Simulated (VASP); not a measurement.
A run of VASP 6.6.1 is set up as follows.

POSCAR

```
BaTiO3
1.0
    3.9341850722      0.0000000000      0.0000000000
    0.0000000000      3.9940965200      0.0000000000
    0.0000000000      0.0000000000      3.9940965200
Ba Ti O
1 1 3
Direct
    0.0000000000      0.0000000000      0.0000000000
    0.5000000000      0.5000000000      0.5000000000
    0.5000000000      0.5000000000      0.0000000000
    0.5000000000      0.0000000000      0.5000000000
    0.0000000000      0.5000000000      0.5000000000
```

INCAR.step1

```
ALGO = Normal
EDIFF = 1E-5
ENCUT = 520
GGA = PE
ISIF = 2
ISMEAR = 0
KPAR = 4
LASPH = True
LCHARG = False
LREAL = False
LWAVE = True
NBANDS = 28
NELM = 80
PREC = Accurate
SIGMA = 0.01
```

INCAR.step2

```
ALGO = Normal
EDIFF = 1E-6
ENCUT = 520
GGA = PE
HFSCREEN = 0.2079
ISIF = 2
ISMEAR = 0
ISTART = 1
KPAR = 4
LASPH = True
LCHARG = False
LHFCALC = True
LREAL = False
LWAVE = False
NBANDS = 28
NELM = 80
PREC = Accurate
PRECFOCK = Fast
SIGMA = 0.01
```

KPOINTS

```
k-points
0
Gamma
  4 4 4
```

Potentials or basis: VASP PAW PBE potentials, release 64 (Ba_sv, Ti_sv, O).

Command:

```console
$ cat potpaw_PBE.64/Ba_sv/POTCAR potpaw_PBE.64/Ti_sv/POTCAR potpaw_PBE.64/O/POTCAR > POTCAR
$ cp INCAR.step1 INCAR
$ mpirun -np 4 vasp_std > vasp.out
$ cp INCAR.step2 INCAR
$ mpirun -np 4 vasp_std > vasp.out
```

Problem. Predict the band gap on the k mesh.

Solution. 3.15 eV (least direct gap 3.26 eV).

Problem. Estimate the pressure.

Solution. 2.3 GPa.

Stress tensor (GPa, compression positive):
```
4.49 0.00 0.00
0.00 1.23 0.00
0.00 0.00 1.23
```

Caveat: the cell differs from its parent crystal (uniaxial x strain -1.5%); the PAW data sets were made with another functional, which shifts forces and pressure a little; spin-orbit coupling is left out, which moves the levels of the heavy elements. A k mesh can miss the band edges.

Timing: the HSE06 single point behind this (5 atoms in its input) needed 13 min (wall time) on 4 MPI ranks of Intel Xeon Platinum 8375C (Ice Lake). The host was shared, so the time is rough.
